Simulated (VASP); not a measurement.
# H3C2N in VASP: notebook, part 2 of 2

VASP 6.6.1. The steps go on from the part before.

## Step 3: Single point, PBE+D3(BJ)

INCAR

```
  ALGO = Normal
  EDIFF = 1E-6
  ENCUT = 520
  GGA = PE
  GGA_COMPAT = False
  ISIF = 2
  ISMEAR = -1
  IVDW = 12
  LASPH = True
  LCHARG = False
  LREAL = Auto
  LWAVE = False
  NBANDS = 72
  NELM = 120
  PREC = Accurate
  SIGMA = 0.05
```

KPOINTS

```
k-points
0
Gamma
  1 1 1
```

POSCAR

```
H3C2N
1.0
    8.0517480000      0.0000000000      0.0000000000
    0.0000000000      8.0517480000      0.0000000000
    0.0000000000      0.0000000000      8.0517480000
C N H
12 6 18
Direct
    0.6277394673      0.7272085515      0.1802589947
    0.6784241136      0.5179744821      0.2738038995
    0.2984072527      0.2835657549      0.9936972692
    0.3692738521     -0.0099605701      0.9363805226
    0.7268980599      0.3772845350      0.7506320367
    0.8373337069      0.2508523615      0.8351602658
    0.0629676935      0.3346850895      0.3864875056
    0.2374888037      0.3055113002      0.5435465690
    0.6160277247     -0.1938957851      0.4723943174
    0.4864409567      0.0819076802      0.5167697747
    0.2549384308      0.6520199092      0.8487722169
    0.1978949167      0.6625393641      0.5279226325
    0.3000342286      0.5958706110      0.4062471901
    0.2970535094     -0.0476418288      1.2008075762
    0.9377963642      0.4985998071      0.8917690916
    0.5825691514      0.2761760552      0.5670569918
    0.4895582922     -0.0093644262      0.8101967424
    0.0107305892      0.7259790048      0.7417395577
    0.7328843377      1.1353062714     -0.0074393784
    0.7878040892      0.4403888448      0.1497438817
    0.6691714644      1.1784025034      0.0906014446
    0.3808862374      0.3521968149      1.5595868127
   -1.0027884628      0.9963799165      0.6307450258
   -0.0102959010      0.2138541842      1.4322480038
    0.8284039689      1.0930669961      1.0373151271
    0.1000652281      0.5770796602      1.5006182508
    1.2685320008     -0.2089235778      1.1207876849
    0.3002702022      0.3274071667      0.1518800638
    0.2268078931      0.1028348130      0.6009129943
    0.4201572131      1.2175120235      0.5351384569
    0.3436520865      0.0961654538      0.4845531678
    1.1650762046      0.1732418849      0.6838639262
    0.3480113883      0.1490856395      0.3540225054
   -0.1772906951      0.3423356022      1.1982367059
    0.0260937128      0.1707331129      1.3258114884
    0.7523459502      0.2922222603      0.9379329805
```

Potentials or basis: VASP PAW PBE potentials, release 64 (C, N, H).

Command:

```sh
$ cat potpaw_PBE.64/C/POTCAR potpaw_PBE.64/N/POTCAR potpaw_PBE.64/H/POTCAR > POTCAR
$ mpirun -np 1 vasp_gam > vasp.out
```

OUTCAR:

```text
EDIFF = 1E-6
   ENCUT = 520
   GGA = PE
   ISIF = 2
   ISMEAR = -1
   IVDW = 12
   LASPH = True
   LREAL = Auto
   NELM = 120
   PREC = Accurate
 IVDW          = 12

 ion  position               nearest neighbor table
   1  0.628  0.727  0.180-   2 1.89
   2  0.678  0.518  0.274-  20 1.47   1 1.89
   3  0.298  0.284  0.994-  28 1.32
   4  0.369  0.990  0.936-  17 1.40
   5  0.727  0.377  0.751-   6 1.51
   6  0.837  0.251  0.835-  36 1.12   5 1.51
   7  0.063  0.335  0.386-  24 1.20  35 1.44   8 1.90
   8  0.237  0.306  0.544-  22 1.22   7 1.90
   9  0.616  0.806  0.472-
  10  0.486  0.082  0.517-  31 1.18  30 1.22  16 1.79
  11  0.255  0.652  0.849-
  12  0.198  0.663  0.528-  26 1.07  13 1.39
  13  0.300  0.596  0.406-  12 1.39
  14  0.297  0.952  0.201-
  15  0.938  0.499  0.892-
  16  0.583  0.276  0.567-  10 1.79
  17  0.490  0.991  0.810-   4 1.40
  18  0.011  0.726  0.742-
  19  0.733  0.135  0.993-
  20  0.788  0.440  0.150-   2 1.47
  21  0.669  0.178  0.091-
  22  0.381  0.352  0.560-   8 1.22
  23  0.997  0.996  0.631-
  24  0.990  0.214  0.432-   7 1.20
  25  0.828  0.093  0.037-
  26  0.100  0.577  0.501-  12 1.07
  27  0.269  0.791  0.121-
  28  0.300  0.327  0.152-   3 1.32
  29  0.227  0.103  0.601-
  30  0.420  0.218  0.535-  10 1.22
  31  0.344  0.096  0.485-  10 1.18
  32  0.165  0.173  0.684-
  33  0.348  0.149  0.354-
  34  0.823  0.342  0.198-
  35  0.026  0.171  0.326-   7 1.44
  36  0.752  0.292  0.938-   6 1.12

  LATTYP: Found a simple cubic cell.
 ALAT       =     8.0517480000

  Lattice vectors:
[... 188 lines left out ...]
   EMIN   =  10.00;   EMAX   =-10.00  energy-range for DOS
   EFERMI =   0.00;   METHOD = LEGACY
   ISMEAR =    -1;   SIGMA  =   0.05  broadening in eV -4-tet -1-fermi 0-gaus
   EFERMI_NEDOS =   21; number of points for ismear=-14 and -15
   IALGO  =     38    algorithm
   IMIX   =      4    mixing-type and parameters
     AMIX     =   0.40;   BMIX     =  1.00
     AMIX_MAG =   1.60;   BMIX_MAG =  1.00
  volume/ion in A,a.u.               =      14.50        97.85
  Fermi-wavevector in a.u.,A,eV,Ry     =   0.930983  1.759303 11.792568  0.866729
  Thomas-Fermi vector in A             =   2.057429
   LORBIT       =      0    0 simple, 1 ext, 2 COOP (PROOUT), +10 PAW based schemes
   GGA     = PE    functional components
   LHFCALC =     F    Hartree Fock is set to
   AEXX    =    0.0000 exact exchange contribution
   IVDW    =    12    specifies the selected vdW correction
   LEPSILON=     F    determine dielectric tensor
   LRPA    =     F    only Hartree local field effects (RPA)
 non-spin polarized calculation
  energy-cutoff  :      520.00
  volume of cell :      522.00
 maximum number of plane-waves:      6999
 NGX is ok and might be reduce to    60

 number of electron      95.9999995 magnetization

 Free energy of the ion-electron system (eV)
  ---------------------------------------------------
  ext. energy  EPLUGINS =         0.00000000
  ---------------------------------------------------
  free energy    TOTEN  =      -132.55827170 eV

  energy without entropy =     -132.37691208  energy(sigma->0) =     -132.46759189

 E-fermi :  -2.1703     XC(G=0):  -6.9200

 val. band max:       -2.1924686982   @ k =   0.0000   0.0000   0.0000
 cond. band min:      -2.1409930394   @ k =   0.0000   0.0000   0.0000
 fundamental gap:      0.0514756588
 Fermi energy:        -2.1703450509

 k-point     1 :       0.0000    0.0000    0.0000
  band No.  band energies     occupation
      1     -18.6300      2.00000
      2     -18.3985      2.00000
      3     -17.2808      2.00000
      4     -16.7745      2.00000
      5     -15.0435      2.00000
      6     -14.9174      2.00000
[... 52 lines left out ...]
     59      -0.8671      0.00000
     60      -0.7294      0.00000
 [bands above 60 left out]

------------------------ aborting loop because EDIFF is reached ----------------------------------------

 Edisp (eV)   -2.38321

 E8    (eV) :    -0.5758

  FORCE on cell =-STRESS in cart. coord.  units (eV):
  Direction    XX          YY          ZZ          XY          YZ          ZX
  --------------------------------------------------------------------------------------
  -------------------------------------------------------------------------------------
  Total     -37.75538   -44.01619   -42.65661     3.56476    -4.64316    -0.70785
  in kB    -115.88278  -135.09913  -130.92615    10.94135   -14.25127    -2.17261
  external pressure =     -127.30 kB  Pullay stress =        0.00 kB

 VOLUME and BASIS-vectors are now :
 -----------------------------------------------------------------------------
  energy-cutoff  :      520.00
  volume of cell :      522.00
      direct lattice vectors                 reciprocal lattice vectors
     8.051748000  0.000000000  0.000000000     0.124196634  0.000000000  0.000000000
     0.000000000  8.051748000  0.000000000     0.000000000  0.124196634  0.000000000
     0.000000000  0.000000000  8.051748000     0.000000000  0.000000000  0.124196634

 POSITION                                       TOTAL-FORCE (eV/Angst)
 -----------------------------------------------------------------------------------
      5.05440      5.85530      1.45140         1.130969     -3.980983      3.439183
      5.46250      4.17060      2.20460        -1.468823      4.477857     -0.944695
      2.40270      2.28320      8.00100        -0.140808      0.462329      2.406809
      2.97330      7.97155      7.53950         6.584869      0.775103     -5.007275
      5.85280      3.03780      6.04390         2.731660     -3.538877      1.200336
      6.74200      2.01980      6.72450        -1.504172      4.983669     -2.953513
[... 28 lines left out ...]
      0.21010      1.37470      2.62335         1.266010      0.772340     -0.292681
      6.05770      2.35290      7.55200        -0.273841      0.929834      0.523495
 -----------------------------------------------------------------------------------
    total drift:                               -0.004336     -0.012181     -0.022156

  FREE ENERGIE OF THE ION-ELECTRON SYSTEM (eV)
  ---------------------------------------------------
  free  energy   TOTEN  =      -134.9414794943 eV

  energy  without entropy=     -134.7601198780  energy(sigma->0) =     -134.85079969
```

OSZICAR:

```text
N       E                     dE             d eps       ncg     rms          rms(c)
DAV:   1     0.607330240280E+03    0.60733E+03   -0.45115E+04   144   0.117E+03
DAV:   2    -0.516739984322E+02   -0.65900E+03   -0.61541E+03   184   0.234E+02
DAV:   3    -0.135757681214E+03   -0.84084E+02   -0.78734E+02   176   0.847E+01
[... 17 lines left out ...]
DAV:  21    -0.132558240775E+03   -0.23856E-04   -0.13958E-04   184   0.332E-02    0.248E-02
DAV:  22    -0.132558260110E+03   -0.19335E-04   -0.40459E-05   160   0.228E-02    0.998E-03
DAV:  23    -0.132558267727E+03   -0.76173E-05   -0.97205E-06   168   0.113E-02    0.582E-03
DAV:  24    -0.132558270842E+03   -0.31141E-05   -0.28214E-06   136   0.634E-03    0.292E-03
DAV:  25    -0.132558271700E+03   -0.85883E-06   -0.70424E-07   104   0.368E-03
   1 F= -.13494148E+03 E0= -.13485080E+03  d E =-.181360E+00
```

Run time: 3.5 min. Hardware: 1 thread of Intel Xeon 8481C, shared host; peak memory 0.47 GiB.

Results:

```yaml
Free_energy: -134.9415 eV
Pressure: -12.7 GPa
Largest_force: 10.634 eV/Å
Dispersion_energy_per_atom: -0.066 eV
```

Forces on the atoms (eV/Å):
```
C    1.131 -3.981  3.439
C   -1.469  4.478 -0.945
C   -0.141  0.462  2.407
C    6.585  0.775 -5.007
C    2.732 -3.539  1.200
C   -1.504  4.984 -2.954
C    2.989 -1.209  1.771
C   -4.471 -0.765 -2.624
C   -0.801  0.217 -1.977
C    2.645  0.571 -0.367
C   -3.549  0.918 -0.979
C    5.417 -3.212 -6.042
N   -3.472  4.352  6.250
N    0.068 -2.688 -4.273
N    0.536  0.505 -1.543
N   -1.975 -2.660 -1.625
N   -7.232 -0.371  7.788
N    2.850 -2.412  1.965
H   -0.615 -0.807  1.521
H    0.507 -0.576  0.221
H    0.409 -0.661 -0.160
H   -1.081  0.692  0.428
H    0.566 -0.184  0.347
H   -0.919 -0.063  1.704
H   -0.320 -0.134 -0.254
H   -2.139 -0.612  0.342
H    0.511  3.366  1.894
H    0.054 -1.032 -2.685
H   -1.101  1.109  1.275
H    1.660  1.439  1.148
H    0.028 -1.433 -0.026
H    0.592 -0.026 -1.381
H    0.878 -0.373 -0.555
H   -0.363  1.170 -0.534
H    1.266  0.772 -0.293
H   -0.274  0.930  0.523
```

Levels at points of the mesh, in eV from the Fermi level:
```csv
k point,band 44,band 45,band 46,band 47,band 48,band 49,band 50,band 51,band 52,band 53
"(0.00, 0.00, 0.00)",-0.55,-0.35,-0.22,-0.18,-0.02,0.03,0.13,0.28,0.39,0.43
```

Caveat: the k points lie up to 0.78 Å⁻¹ apart.
